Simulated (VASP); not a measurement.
# NaGa15As15 (a cell with a defect) in VASP: further runs

The runs below take NaGa15As15 (a cell with a defect) through single point, with PBE.

Everything below comes from runs of VASP 6.6.1. Logs are shortened: lines on timing, memory, paths and dates and some standing lists are left out, and cuts for length are marked.

## Step 1: The cell of the first run

The cell holds a defect, 31 atoms: a = 9.812 Å, b = 9.812 Å, c = 9.812 Å, α = 109.47°, β = 109.47°, γ = 109.47°.

## Step 2: Single point, PBE

Contents of INCAR:

```
PREC = Accurate
ENCUT = 400
EDIFF = 1E-6
ISMEAR = 0
SIGMA = 0.01
LREAL = Auto
LASPH = True
NELM = 120
ALGO = Normal
ISIF = 2
LWAVE = False
LCHARG = False
GGA = PE
NELECT = 278.0
NBANDS = 160
GGA_COMPAT = False
```

Contents of KPOINTS:

```
Automatic mesh
0
Gamma
  1 1 1
  0.25 0.25 0.25
```

Contents of POSCAR:

```
NaGa15As15
1.0
   -5.6649742000      5.6649742000     -5.6649742000
    5.6649742000      5.6649742000      5.6649742000
    5.6649742000     -5.6649742000     -5.6649742000
Ga Na As
15 1 15
Direct
    0.0000000000      0.0000000000      0.0000000000
    0.0000000000      0.2500000000      0.7500000000
    0.0000000000      0.5000000000      0.5000000000
    0.0000000000      0.7500000000      0.2500000000
    0.2500000000      0.0000000000      0.7500000000
    0.2500000000      0.5000000000      0.2500000000
    0.2500000000      0.7500000000      0.0000000000
    0.5000000000      0.0000000000      0.5000000000
    0.5000000000      0.2500000000      0.2500000000
    0.5000000000      0.5000000000      0.0000000000
    0.5000000000      0.7500000000      0.7500000000
    0.7500000000      0.0000000000      0.2500000000
    0.7500000000      0.2500000000      0.0000000000
    0.7500000000      0.5000000000      0.7500000000
    0.7500000000      0.7500000000      0.5000000000
    0.2500000000      0.2500000000      0.5000000000
    0.0000000000      0.0000000000      0.7500000000
    0.0000000000      0.5000000000      0.2500000000
    0.0000000000      0.7500000000      0.0000000000
    0.2500000000      0.0000000000      0.5000000000
    0.2500000000      0.2500000000      0.2500000000
    0.2500000000      0.5000000000      0.0000000000
    0.2500000000      0.7500000000      0.7500000000
    0.5000000000      0.0000000000      0.2500000000
    0.5000000000      0.2500000000      0.0000000000
    0.5000000000      0.5000000000      0.7500000000
    0.5000000000      0.7500000000      0.5000000000
    0.7500000000      0.0000000000      0.0000000000
    0.7500000000      0.2500000000      0.7500000000
    0.7500000000      0.5000000000      0.5000000000
    0.7500000000      0.7500000000      0.2500000000
```

Potentials or basis: VASP PAW PBE potentials, release 64 (Ga_d, Na_pv, As).

Command:

```sh
$ cat potpaw_PBE.64/Ga_d/POTCAR potpaw_PBE.64/Na_pv/POTCAR potpaw_PBE.64/As/POTCAR > POTCAR
$ mpirun -np 1 vasp_std > vasp.out
```

OUTCAR:

```text
PREC = Accurate
   ENCUT = 400
   EDIFF = 1E-6
   ISMEAR = 0
   LREAL = Auto
   LASPH = True
   NELM = 120
   ISIF = 2
   GGA = PE
   NELECT = 278.0

 ion  position               nearest neighbor table
   1  0.000  0.000  0.000-  17 2.45  19 2.45  21 2.45  28 2.45
   2  0.000  0.250  0.750-  17 2.45  22 2.45  29 2.45
   3  0.000  0.500  0.500-  18 2.45  23 2.45  30 2.45
   4  0.000  0.750  0.250-  18 2.45  19 2.45  20 2.45  31 2.45
   5  0.250  0.000  0.750-  17 2.45  20 2.45  23 2.45  25 2.45
   6  0.250  0.500  0.250-  18 2.45  21 2.45  22 2.45  27 2.45
   7  0.250  0.750  0.000-  19 2.45  22 2.45  23 2.45  24 2.45
   8  0.500  0.000  0.500-  20 2.45  24 2.45  27 2.45  29 2.45
   9  0.500  0.250  0.250-  21 2.45  24 2.45  25 2.45  30 2.45
  10  0.500  0.500  0.000-  22 2.45  25 2.45  26 2.45  31 2.45
  11  0.500  0.750  0.750-  23 2.45  26 2.45  27 2.45  28 2.45
  12  0.750  0.000  0.250-  24 2.45  28 2.45  31 2.45
  13  0.750  0.250  0.000-  18 2.45  25 2.45  28 2.45  29 2.45
  14  0.750  0.500  0.750-  19 2.45  26 2.45  29 2.45  30 2.45
  15  0.750  0.750  0.500-  17 2.45  27 2.45  30 2.45  31 2.45
  16  0.250  0.250  0.500-  20 2.45  21 2.45  26 2.45
  17  0.000  0.000  0.750-   1 2.45   2 2.45   5 2.45  15 2.45
  18  0.000  0.500  0.250-   3 2.45   4 2.45   6 2.45  13 2.45
  19  0.000  0.750  0.000-   1 2.45   4 2.45   7 2.45  14 2.45
  20  0.250  0.000  0.500-   4 2.45   5 2.45   8 2.45  16 2.45
  21  0.250  0.250  0.250-   1 2.45   6 2.45   9 2.45  16 2.45
  22  0.250  0.500  0.000-   2 2.45   6 2.45   7 2.45  10 2.45
  23  0.250  0.750  0.750-   3 2.45   5 2.45   7 2.45  11 2.45
  24  0.500  0.000  0.250-   7 2.45   8 2.45   9 2.45  12 2.45
  25  0.500  0.250  0.000-   5 2.45   9 2.45  10 2.45  13 2.45
  26  0.500  0.500  0.750-  10 2.45  11 2.45  14 2.45  16 2.45
  27  0.500  0.750  0.500-   6 2.45   8 2.45  11 2.45  15 2.45
  28  0.750  0.000  0.000-   1 2.45  11 2.45  12 2.45  13 2.45
  29  0.750  0.250  0.750-   2 2.45   8 2.45  13 2.45  14 2.45
  30  0.750  0.500  0.500-   3 2.45   9 2.45  14 2.45  15 2.45
  31  0.750  0.750  0.250-   4 2.45  10 2.45  12 2.45  15 2.45

  LATTYP: Found a body centered cubic cell.
 ALAT       =    11.3299484000

  Lattice vectors:

 A1 = (  -5.6649742000,   5.6649742000,  -5.6649742000)
 A2 = (   5.6649742000,   5.6649742000,   5.6649742000)
 A3 = (   5.6649742000,  -5.6649742000,  -5.6649742000)

Analysis of symmetry for initial positions (statically):
=====================================================================
 Subroutine PRICEL returns:
 Original cell was already a primitive cell.

 Routine SETGRP: Setting up the symmetry group for a
[... 163 lines left out ...]
   ISYM   =      2    0-nonsym 1-usesym 2-fastsym
   POTIM  = 0.5000    time-step for ionic-motion
   TEBEG  =    0.0;   TEEND  =   0.0 temperature during run
   PSTRESS=    0.0 pullay stress
   NELECT =     278.0000    total number of electrons
   NUPDOWN=      -1.0000    fix difference up-down
   EMIN   =  10.00;   EMAX   =-10.00  energy-range for DOS
   EFERMI =   0.00;   METHOD = LEGACY
   ISMEAR =     0;   SIGMA  =   0.01  broadening in eV -4-tet -1-fermi 0-gaus
   EFERMI_NEDOS =   21; number of points for ismear=-14 and -15
   IALGO  =     38    algorithm
   IMIX   =      4    mixing-type and parameters
     AMIX     =   0.40;   BMIX     =  1.00
     AMIX_MAG =   1.60;   BMIX_MAG =  1.00
  volume/ion in A,a.u.               =      23.46       158.30
  Fermi-wavevector in a.u.,A,eV,Ry     =   1.188152  2.245281 19.207400  1.411704
  Thomas-Fermi vector in A             =   2.324287
   LORBIT       =      0    0 simple, 1 ext, 2 COOP (PROOUT), +10 PAW based schemes
   GGA     = PE    functional components
   LHFCALC =     F    Hartree Fock is set to
   AEXX    =    0.0000 exact exchange contribution
   IVDW    =     0    specifies the selected vdW correction
   LEPSILON=     F    determine dielectric tensor
   LRPA    =     F    only Hartree local field effects (RPA)
 non-spin polarized calculation
 Gauss-broadening in eV      SIGMA  =   0.01
  energy-cutoff  :      400.00
  volume of cell :      727.20
 maximum number of plane-waves:     13172
 NGX is ok and might be reduce to    64
   NGX = 31   NGY = 31   NGZ = 31

 number of electron     278.0000047 magnetization

 Free energy of the ion-electron system (eV)
  ---------------------------------------------------
  ext. energy  EPLUGINS =         0.00000000
  ---------------------------------------------------
  free energy    TOTEN  =      -116.79587335 eV

  energy without entropy =     -116.79587335  energy(sigma->0) =     -116.79587335

 E-fermi :   3.3439     XC(G=0):  -9.3718

 val. band max:        3.2908592368   @ k =   0.2500   0.2500   0.2500
 cond. band min:       4.6044749013   @ k =   0.2500   0.2500   0.2500
 fundamental gap:      1.3136156645
 Fermi energy:         3.3439414495

 k-point     1 :       0.2500    0.2500    0.2500
  band No.  band energies     occupation
      1     -19.4875      2.00000
      2     -19.4875      2.00000
      3     -19.4790      2.00000
      4     -11.4310      2.00000
      5     -11.4310      2.00000
      6     -11.4290      2.00000
[... 143 lines left out ...]
    150       5.7571      0.00000
    151       5.7571      0.00000
 [bands above 151 left out]

------------------------ aborting loop because EDIFF is reached ----------------------------------------

  FORCE on cell =-STRESS in cart. coord.  units (eV):
  Direction    XX          YY          ZZ          XY          YZ          ZX
  --------------------------------------------------------------------------------------
  -------------------------------------------------------------------------------------
  Total       23.4337083     23.4337083     23.4337083      1.5868079      1.5868079     -1.5868079
  in kB       51.6294861     51.6294861     51.6294861      3.4960782      3.4960782     -3.4960782
  external PRESSURE =      51.6294861 kB  Pullay stress =       0.0000000 kB

 VOLUME and BASIS-vectors are now :
 -----------------------------------------------------------------------------
  energy-cutoff  :      400.00
  volume of cell :      727.20
      direct lattice vectors                 reciprocal lattice vectors
    -5.664974200  5.664974200 -5.664974200     0.000000000  0.088261655 -0.088261655
     5.664974200  5.664974200  5.664974200     0.088261655  0.088261655  0.000000000
     5.664974200 -5.664974200 -5.664974200     0.088261655  0.000000000 -0.088261655

 POSITION                                       TOTAL-FORCE (eV/Angst)
 -----------------------------------------------------------------------------------
      0.00000      0.00000      0.00000         0.265227      0.386223     -0.221469
      5.66497     -2.83249     -2.83249        -0.228400      0.228400      0.437850
      5.66497      0.00000      0.00000        -0.228400     -0.437850     -0.228400
      5.66497      2.83249      2.83249         0.265227      0.221469     -0.386223
      2.83249     -2.83249     -5.66497        -0.386223      0.221469      0.265227
      2.83249      2.83249      0.00000        -0.386223     -0.265227     -0.221469
[... 23 lines left out ...]
      1.41624      4.24873     -4.24873        -0.120807      0.044416     -0.120807
      1.41624      7.08122     -1.41624         0.133236     -0.041281     -0.187942
 -----------------------------------------------------------------------------------
    total drift:                               -0.000309      0.000276     -0.000280

  FREE ENERGIE OF THE ION-ELECTRON SYSTEM (eV)
  ---------------------------------------------------
  free  energy   TOTEN  =      -116.7958733518 eV

  energy  without entropy=     -116.7958733518  energy(sigma->0) =     -116.79587335
```

stdout:

```text
POSCAR found type information on POSCAR GaNaAs
 POSCAR found :  3 types and      31 ions
 scaLAPACK will be used
 LDA part: xc-table for (Slater+PW92), standard interpolation
 POSCAR, INCAR and KPOINTS ok, starting setup
 FFT: planning ... GRIDC
 FFT: planning ... GRID_SOFT
 FFT: planning ... GRID
 WAVECAR not read
 entering main loop
 the old and the new charge density differ
 old charge density:   277.00000 new  278.00000
    0.121E+01
```

Run time: 2.4 min. Hardware: 1 thread of Intel Xeon Platinum 8375C at 2.90GHz (Ice Lake), shared host; peak memory 0.58 GiB.

What came out:

| Property | Result |
| --- | --- |
| Free energy | -116.7959 eV |
| Largest force | 1.835 eV/Å |

Forces on the atoms (eV/Å):
```
Ga   0.265  0.386 -0.221
Ga  -0.228  0.228  0.438
Ga  -0.228 -0.438 -0.228
Ga   0.265  0.221 -0.386
Ga  -0.386  0.221  0.265
Ga  -0.386 -0.265 -0.221
Ga  -0.077 -0.039  0.039
Ga   0.164 -0.397  0.164
Ga   0.164 -0.164  0.397
Ga  -0.221  0.386  0.265
Ga  -0.221 -0.265 -0.386
Ga   0.438  0.228 -0.228
Ga   0.039 -0.039 -0.077
Ga   0.397 -0.164  0.164
Ga   0.039  0.077  0.039
Na   1.059 -1.059  1.059
As  -0.188 -0.041  0.133
As  -0.188 -0.133  0.041
As  -0.185  0.008 -0.008
As  -0.714 -0.861 -0.714
As  -0.714  0.714  0.861
As   0.041  0.188  0.133
As   0.041 -0.133 -0.188
As  -0.044  0.121 -0.121
As  -0.008  0.008 -0.185
As   0.861  0.714 -0.714
As  -0.008  0.185 -0.008
As   0.133  0.188  0.041
As  -0.121  0.121 -0.044
As  -0.121  0.044 -0.121
As   0.133 -0.041 -0.188
```

Caveat: the k points lie up to 0.78 Å⁻¹ apart; the cell carries a net charge on a neutralising background, which shifts energy and pressure; the cell is charged against a uniform background, so pressure and absolute levels hang on convention.

## Step 3: Single point, PBE

Contents of INCAR:

```
ALGO = Normal ; EDIFF = 1E-6
ENCUT = 400 ; GGA = PE
GGA_COMPAT = False ; ISIF = 2
ISMEAR = 0 ; LASPH = True
LCHARG = False ; LREAL = Auto
LWAVE = False ; NBANDS = 160
NELECT = 276.0 ; NELM = 120
PREC = Accurate ; SIGMA = 0.01
```

KPOINTS is that of step 2.

POSCAR is that of step 2.

Potentials or basis: VASP PAW PBE potentials, release 64 (Ga_d, Na_pv, As).

Command:

```sh
$ cat potpaw_PBE.64/Ga_d/POTCAR potpaw_PBE.64/Na_pv/POTCAR potpaw_PBE.64/As/POTCAR > POTCAR
$ mpirun -np 1 vasp_std > vasp.out
```

Wall time 3.3 min (1 thread of Intel Xeon Platinum 8375C at 2.90GHz (Ice Lake), shared host); peak memory 0.58 GiB.

Results (log left out):

- Free energy: -123.2009 eV
- Largest force: 1.928 eV/Å

Forces on the atoms (eV/Å):
```
Ga   0.181  0.069 -0.064
Ga  -0.076  0.076  0.273
Ga  -0.076 -0.273 -0.076
Ga   0.181  0.064 -0.069
Ga  -0.069  0.064  0.181
Ga  -0.069 -0.181 -0.064
Ga  -0.100 -0.049  0.049
Ga   0.207 -0.190  0.207
Ga   0.207 -0.207  0.190
Ga  -0.064  0.069  0.181
Ga  -0.064 -0.181 -0.069
Ga   0.273  0.076 -0.076
Ga   0.049 -0.049 -0.100
Ga   0.190 -0.207  0.207
Ga   0.049  0.100  0.049
Na   1.113 -1.113  1.113
As  -0.234  0.138  0.120
As  -0.234 -0.120 -0.138
As   0.062  0.085 -0.085
As  -0.913 -0.835 -0.913
As  -0.913  0.913  0.835
As  -0.138  0.234  0.120
As  -0.138 -0.120 -0.234
As  -0.007  0.161 -0.161
As  -0.085  0.085  0.062
As   0.835  0.913 -0.913
As  -0.085 -0.062 -0.085
As   0.120  0.234 -0.138
As  -0.161  0.161 -0.007
As  -0.161  0.007 -0.161
As   0.120  0.138 -0.234
```

Levels at points of the mesh, in eV from the Fermi level:
| k point | band 136 | band 137 | band 138 | band 139 | band 140 | band 141 | band 142 | band 143 |
| --- | --- | --- | --- | --- | --- | --- | --- | --- |
| (0.25, 0.25, 0.25) | -0.27 | -0.01 | 0.00 | 0.00 | 1.49 | 1.49 | 1.97 | 2.07 |

Caveat: the k points lie up to 0.78 Å⁻¹ apart; the cell carries a net charge on a neutralising background, which shifts energy and pressure; the cell is charged against a uniform background, so pressure and absolute levels hang on convention.

## Step 4: Single point, PBE

Contents of INCAR:

```
PREC = Accurate
ENCUT = 400
EDIFF = 1E-6
ISMEAR = -1
SIGMA = 0.01
LREAL = Auto
LASPH = T
NELM = 120
ALGO = Normal
ISIF = 2
LWAVE = F
LCHARG = T
GGA = PE
LELF = T
LVHAR = T
NBANDS = 160
NELECT = 276.0
GGA_COMPAT = F
```

KPOINTS is that of step 3.

POSCAR is that of step 3.

Potentials or basis: VASP PAW PBE potentials, release 64 (Ga_d, Na_pv, As).

Command:

```sh
$ cat potpaw_PBE.64/Ga_d/POTCAR potpaw_PBE.64/Na_pv/POTCAR potpaw_PBE.64/As/POTCAR > POTCAR
$ mpirun -np 1 vasp_std > vasp.out
```

OUTCAR:

```text
PREC = Accurate
   ENCUT = 400
   EDIFF = 1E-6
   ISMEAR = -1
   LREAL = Auto
   LASPH = T
   NELM = 120
   ISIF = 2
   GGA = PE
   NELECT = 276.0

 ion  position               nearest neighbor table
   1  0.000  0.000  0.000-  17 2.45  19 2.45  21 2.45  28 2.45
   2  0.000  0.250  0.750-  17 2.45  22 2.45  29 2.45
   3  0.000  0.500  0.500-  18 2.45  23 2.45  30 2.45
   4  0.000  0.750  0.250-  18 2.45  19 2.45  20 2.45  31 2.45
   5  0.250  0.000  0.750-  17 2.45  20 2.45  23 2.45  25 2.45
[... 413 lines left out ...]
  Total        7.1103681      7.1103681      7.1103681      0.1686018      0.1686018     -0.1686018
  in kB       15.6656661     15.6656661     15.6656661      0.3714659      0.3714659     -0.3714659
  external PRESSURE =      15.6656661 kB  Pullay stress =       0.0000000 kB

 VOLUME and BASIS-vectors are now :
 -----------------------------------------------------------------------------
  energy-cutoff  :      400.00
  volume of cell :      727.20
      direct lattice vectors                 reciprocal lattice vectors
    -5.664974200  5.664974200 -5.664974200     0.000000000  0.088261655 -0.088261655
     5.664974200  5.664974200  5.664974200     0.088261655  0.088261655  0.000000000
     5.664974200 -5.664974200 -5.664974200     0.088261655  0.000000000 -0.088261655

 POSITION                                       TOTAL-FORCE (eV/Angst)
 -----------------------------------------------------------------------------------
      0.00000      0.00000      0.00000         0.184680      0.072292     -0.068051
      5.66497     -2.83249     -2.83249        -0.065369      0.065369      0.260403
      5.66497      0.00000      0.00000        -0.065369     -0.260403     -0.065369
      5.66497      2.83249      2.83249         0.184680      0.068051     -0.072292
      2.83249     -2.83249     -5.66497        -0.072292      0.068051      0.184680
      2.83249      2.83249      0.00000        -0.072292     -0.184680     -0.068051
[... 23 lines left out ...]
      1.41624      4.24873     -4.24873        -0.162848      0.002630     -0.162848
      1.41624      7.08122     -1.41624         0.123515      0.138115     -0.236526
 -----------------------------------------------------------------------------------
    total drift:                               -0.000020     -0.000001     -0.000003

  FREE ENERGIE OF THE ION-ELECTRON SYSTEM (eV)
  ---------------------------------------------------
  free  energy   TOTEN  =      -123.2227671677 eV

  energy  without entropy=     -123.1861162101  energy(sigma->0) =     -123.20444169
```

OSZICAR:

```text
N       E                     dE             d eps       ncg     rms          rms(c)
DAV:   1     0.306566065295E+04    0.30657E+04   -0.98088E+04   328   0.207E+03
DAV:   2     0.537981268964E+03   -0.25277E+04   -0.24692E+04   344   0.603E+02
DAV:   3    -0.551086021096E+02   -0.59309E+03   -0.55253E+03   376   0.206E+02
[... 14 lines left out ...]
DAV:  18    -0.123222773355E+03   -0.69982E-05   -0.61111E-05   408   0.381E-02    0.237E-02
DAV:  19    -0.123222766964E+03    0.63912E-05   -0.18281E-05   368   0.350E-02    0.542E-03
DAV:  20    -0.123222768979E+03   -0.20145E-05   -0.44969E-06   296   0.156E-02    0.109E-02
DAV:  21    -0.123222767193E+03    0.17852E-05   -0.13060E-06   192   0.649E-03    0.365E-03
DAV:  22    -0.123222767168E+03    0.25771E-07   -0.50511E-07   184   0.922E-03
   1 F= -.12322277E+03 E0= -.12320444E+03  d E =-.366510E-01
```

Run time: 3.3 min. Hardware: 1 thread of Intel Xeon Platinum 8375C at 2.90GHz (Ice Lake), shared host; peak memory 0.58 GiB.

Results:

- Free energy: -123.2228 eV
- Largest force: 1.921 eV/Å

Forces on the atoms (eV/Å):
```
Ga   0.185  0.072 -0.068
Ga  -0.065  0.065  0.260
Ga  -0.065 -0.260 -0.065
Ga   0.185  0.068 -0.072
Ga  -0.072  0.068  0.185
Ga  -0.072 -0.185 -0.068
Ga  -0.101 -0.049  0.049
Ga   0.205 -0.193  0.205
Ga   0.205 -0.205  0.193
Ga  -0.068  0.072  0.185
Ga  -0.068 -0.185 -0.072
Ga   0.260  0.065 -0.065
Ga   0.049 -0.049 -0.101
Ga   0.193 -0.205  0.205
Ga   0.049  0.101  0.049
Na   1.109 -1.109  1.109
As  -0.237  0.138  0.124
As  -0.237 -0.124 -0.138
As   0.059  0.085 -0.085
As  -0.912 -0.837 -0.912
As  -0.912  0.912  0.837
As  -0.138  0.237  0.124
As  -0.138 -0.124 -0.237
As  -0.003  0.163 -0.163
As  -0.085  0.085  0.059
As   0.837  0.912 -0.912
As  -0.085 -0.059 -0.085
As   0.124  0.237 -0.138
As  -0.163  0.163 -0.003
As  -0.163  0.003 -0.163
As   0.124  0.138 -0.237
```

Levels at points of the mesh, in eV from the Fermi level:
```
           k point  band 136  band 137  band 138  band 139  band 140  band 141  band 142  band 143
(0.25, 0.25, 0.25)     -0.28     -0.01      0.00      0.00      1.49      1.49      1.97      2.06
```

Caveat: the k points lie up to 0.78 Å⁻¹ apart; the cell carries a net charge on a neutralising background, which shifts energy and pressure; the cell is charged against a uniform background, so pressure and absolute levels hang on convention.
